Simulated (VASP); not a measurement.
# Al in VASP: further runs

Runs on Al. Level: PBEsol. Tasks: single point.

Program: VASP 6.6.1. These are calculated values, not measurements. Logs are shortened: lines on timing, memory, paths and dates and some standing lists are left out, and cuts for length are marked.

## Step 1: The cell of the first run

The structure is tetragonal, space group I4/mmm (No. 139). Conventional cell: a = 2.824 Å, b = 2.824 Å, c = 4.297 Å, α = 90.00°, β = 90.00°, γ = 90.00°. Al (site symmetry 4/mmm) has 12 Al at 2.82 to 2.93 Å within 3.7 Å.

## Step 2: Single point, PBEsol

INCAR reads:

```
SYSTEM = Al
PREC = Accurate
ENCUT = 500
EDIFF = 1E-6
ISMEAR = 0
SIGMA = 0.1
LREAL = .FALSE.
LASPH = .TRUE.
NELM = 120
ALGO = Normal
ISIF = 2
LWAVE = .FALSE.
LCHARG = .FALSE.
GGA = PS
NBANDS = 8
GGA_COMPAT = .FALSE.
```

KPOINTS reads:

```
Automatic mesh
0
G
  8 8 8
  0 0 0
```

POSCAR reads:

```
Al
1.0
   -1.4122003936      1.4122003936      2.1484568852
    1.4122003936     -1.4122003936      2.1484568852
    1.4122003936      1.4122003936     -2.1484568852
Al
1
Direct
    0.0000000000      0.0000000000      0.0000000000
```

Potentials or basis: VASP PAW PBE potentials, release 64 (Al).

Started as:

```sh
$ cat potpaw_PBE.64/Al/POTCAR > POTCAR
$ mpirun -np 1 vasp_std > vasp.out
```

OUTCAR:

```text
SYSTEM = Al
   PREC = Accurate
   ENCUT = 500
   EDIFF = 1E-6
   ISMEAR = 0
   LREAL = .FALSE.
   LASPH = .TRUE.
   NELM = 120
   ISIF = 2
   GGA = PS

 ion  position               nearest neighbor table
   1  0.000  0.000  0.000-

  LATTYP: Found a body centered tetragonal cell.
 ALAT       =     2.8244007872
 C/A-ratio  =     1.5213541187

  Lattice vectors:

 A1 = (  -1.4122003936,   1.4122003936,   2.1484568852)
 A2 = (   1.4122003936,  -1.4122003936,   2.1484568852)
 A3 = (   1.4122003936,   1.4122003936,  -2.1484568852)

Analysis of symmetry for initial positions (statically):
=====================================================================
 Subroutine PRICEL returns:
 Original cell was already a primitive cell.

 Routine SETGRP: Setting up the symmetry group for a
 body centered tetragonal supercell.

 Subroutine GETGRP returns: Found 16 space group operations
 (whereof 16 operations were pure point group operations)
 out of a pool of 16 trial point group operations.

The static configuration has the point symmetry D_4h.

Analysis of symmetry for dynamics (positions and initial velocities):
=====================================================================
 Subroutine PRICEL returns:
 Original cell was already a primitive cell.

 Routine SETGRP: Setting up the symmetry group for a
 body centered tetragonal supercell.

 Subroutine GETGRP returns: Found 16 space group operations
 (whereof 16 operations were pure point group operations)
 out of a pool of 16 trial point group operations.

The dynamic configuration has the point symmetry D_4h.

 Subroutine INISYM returns: Found 16 space group operations
 (whereof 16 operations are pure point group operations),
 and found     1 'primitive' translations

----------------------------------------------------------------------------------------

                                     Primitive cell

  volume of cell :      17.1388

  direct lattice vectors                    reciprocal lattice vectors
    -1.412200394  1.412200394  2.148456885     0.000000000  0.354057400  0.232725173
     1.412200394 -1.412200394  2.148456885     0.354057400  0.000000000  0.232725173
     1.412200394  1.412200394 -2.148456885     0.354057400  0.354057400  0.000000000

  length of vectors
     2.933340569  2.933340569  2.933340569     0.423695231  0.423695231  0.500712777

[... 74 lines left out ...]
   LSORBIT =      F    spin-orbit coupling
   LASPH  =      T    aspherical Exc in radial PAW
   ENCUT  =  500.0 eV  36.75 Ry    6.06 a.u.   5.35  5.35  5.35*2*pi/ulx,y,z
   NELM   =    120;   NELMIN=  2; NELMDL= -5     # of ELM steps
   EDIFF  = 0.1E-05   stopping-criterion for ELM
   LREAL  =      F    real-space projection
   EDIFFG = 0.1E-04   stopping-criterion for IOM
   NSW    =      0    number of steps for IOM
   IBRION =     -1    ionic relax: 0-MD 1-quasi-New 2-CG
   NFREE  =      0    steps in history (QN), initial steepest desc. (CG)
   ISIF   =      2    stress and relaxation
   ISYM   =      2    0-nonsym 1-usesym 2-fastsym
   POTIM  = 0.5000    time-step for ionic-motion
   TEBEG  =    0.0;   TEEND  =   0.0 temperature during run
   PSTRESS=    0.0 pullay stress
   NELECT =       3.0000    total number of electrons
   NUPDOWN=      -1.0000    fix difference up-down
   EMIN   =  10.00;   EMAX   =-10.00  energy-range for DOS
   EFERMI =   0.00;   METHOD = LEGACY
   ISMEAR =     0;   SIGMA  =   0.10  broadening in eV -4-tet -1-fermi 0-gaus
   EFERMI_NEDOS =   21; number of points for ismear=-14 and -15
   IALGO  =     38    algorithm
   IMIX   =      4    mixing-type and parameters
     AMIX     =   0.40;   BMIX     =  1.00
     AMIX_MAG =   1.60;   BMIX_MAG =  1.00
  volume/ion in A,a.u.               =      17.14       115.66
  Fermi-wavevector in a.u.,A,eV,Ry     =   0.915775  1.730564 11.410444  0.838644
  Thomas-Fermi vector in A             =   2.040555
   LORBIT       =      0    0 simple, 1 ext, 2 COOP (PROOUT), +10 PAW based schemes
   GGA     = PS    functional components
   LHFCALC =     F    Hartree Fock is set to
   AEXX    =    0.0000 exact exchange contribution
   IVDW    =     0    specifies the selected vdW correction
   LEPSILON=     F    determine dielectric tensor
   LRPA    =     F    only Hartree local field effects (RPA)
 non-spin polarized calculation
 Gauss-broadening in eV      SIGMA  =   0.10
  energy-cutoff  :      500.00
  volume of cell :       17.14
 maximum number of plane-waves:       449
 NGX is ok and might be reduce to    24

 number of electron       3.0000000 magnetization

 Free energy of the ion-electron system (eV)
  ---------------------------------------------------
  ext. energy  EPLUGINS =         0.00000000
  ---------------------------------------------------
  free energy    TOTEN  =        -4.06410890 eV

  energy without entropy =       -4.06220654  energy(sigma->0) =       -4.06315772

 E-fermi :   7.4478     XC(G=0): -10.1194

 val. band max:        7.3529413892   @ k =  -0.2500   0.3750   0.1250
 cond. band min:       7.4499139676   @ k =   0.2500   0.2500   0.1250
 fundamental gap:      0.0969725783
 Fermi energy:         7.4477517042

 k-point     1 :       0.0000    0.0000    0.0000
  band No.  band energies     occupation
      1      -3.3101      2.00000
      2      19.4771      0.00000
      3      20.2803      0.00000
      4      20.2803      0.00000
      5      21.1245      0.00000
      6      21.1245      0.00000
      7      21.2870      0.00000
      8      23.8511      0.00000
[... 243 lines left out ...]
 k-point    24 :       0.3750    0.1250    0.1250
  band No.  band energies     occupation
      1       4.1971      2.00000
      2       4.3767      2.00000
      3      12.9201      0.00000
      4      13.2515      0.00000
      5      18.9937      0.00000
      6      19.7345      0.00000
      7      26.5798      0.00000
      8      27.5704      0.00000

 [... further k-points ...]
[... 5 lines left out ...]
  --------------------------------------------------------------------------------------
  -------------------------------------------------------------------------------------
  Total       -0.3321349     -0.3321349     -0.6507791      0.0000000     -0.0000000      0.0000000
  in kB      -31.0488702    -31.0488702    -60.8365907      0.0000000     -0.0000000      0.0000000
  external PRESSURE =     -40.9781104 kB  Pullay stress =       0.0000000 kB

 VOLUME and BASIS-vectors are now :
 -----------------------------------------------------------------------------
  energy-cutoff  :      500.00
  volume of cell :       17.14
      direct lattice vectors                 reciprocal lattice vectors
    -1.412200394  1.412200394  2.148456885     0.000000000  0.354057400  0.232725173
     1.412200394 -1.412200394  2.148456885     0.354057400  0.000000000  0.232725173
     1.412200394  1.412200394 -2.148456885     0.354057400  0.354057400  0.000000000

 POSITION                                       TOTAL-FORCE (eV/Angst)
 -----------------------------------------------------------------------------------
      0.00000      0.00000      0.00000         0.000000      0.000000      0.000000
 -----------------------------------------------------------------------------------
    total drift:                                0.000000      0.000000      0.000000

  FREE ENERGIE OF THE ION-ELECTRON SYSTEM (eV)
  ---------------------------------------------------
  free  energy   TOTEN  =        -4.0641088975 eV

  energy  without entropy=       -4.0622065443  energy(sigma->0) =       -4.06315772
```

Run time: 6.5 s. Hardware: 1 thread of Intel Xeon 8481C, shared host; peak memory 0.13 GiB.

What came out:

| Item | Value |
| --- | --- |
| Free energy | -4.0641 eV |
| Pressure | -4.1 GPa |
| Band gap on the k mesh | zero (an odd number of electrons rules out a gap without spin polarisation) |

Caveat: the cell stands under tension; the PAW data sets were made with another functional, which shifts forces and pressure a little.

## Step 3: Single point, PBEsol

This run uses another cell than the first one, of 16.47 Å³/atom.

INCAR reads:

```
ALGO = Normal
EDIFF = 1E-6
ENCUT = 500
GGA = PS
GGA_COMPAT = False
ISIF = 2
ISMEAR = 0
LASPH = True
LCHARG = True
LELF = True
LREAL = False
LVHAR = True
LWAVE = False
NBANDS = 8
NELM = 120
PREC = Accurate
SIGMA = 0.1
```

KPOINTS reads:

```
k-points
0
Gamma
  8 8 8
```

POSCAR reads:

```
Al
1.0
    0.0000000000      2.0194648466      2.0194648466
    2.0194648466      0.0000000000      2.0194648466
    2.0194648466      2.0194648466      0.0000000000
Al
1
Direct
    0.0000000000      0.0000000000      0.0000000000
```

Potentials or basis: VASP PAW PBE potentials, release 64 (Al).

Started as:

```sh
$ cat potpaw_PBE.64/Al/POTCAR > POTCAR
$ mpirun -np 1 vasp_std > vasp.out
```

Wall time 2.4 s (1 thread of Intel Xeon 8481C, shared host); peak memory 0.13 GiB.

The run converged. Its results:

| Quantity | Value |
| --- | --- |
| Free energy | -4.0863 eV |
| Pressure | -1.2 GPa |
| Band gap on the k mesh | zero (an odd number of electrons rules out a gap without spin polarisation) |

Levels at points of the mesh, in eV from the Fermi level:
```csv
k point,band 1,band 2,band 3,band 4
"(0.00, 0.00, 0.00)",-11.20,12.55,12.55,12.55
"(0.50, 0.00, 0.00)",-4.66,-4.43,11.36,11.36
"(0.50, 0.50, 0.00)",-2.98,-1.67,5.20,5.54
```

Caveat: the PAW data sets were made with another functional, which shifts forces and pressure a little.

The gap in the log of VASP goes by the Fermi energy; the results here count the filled bands.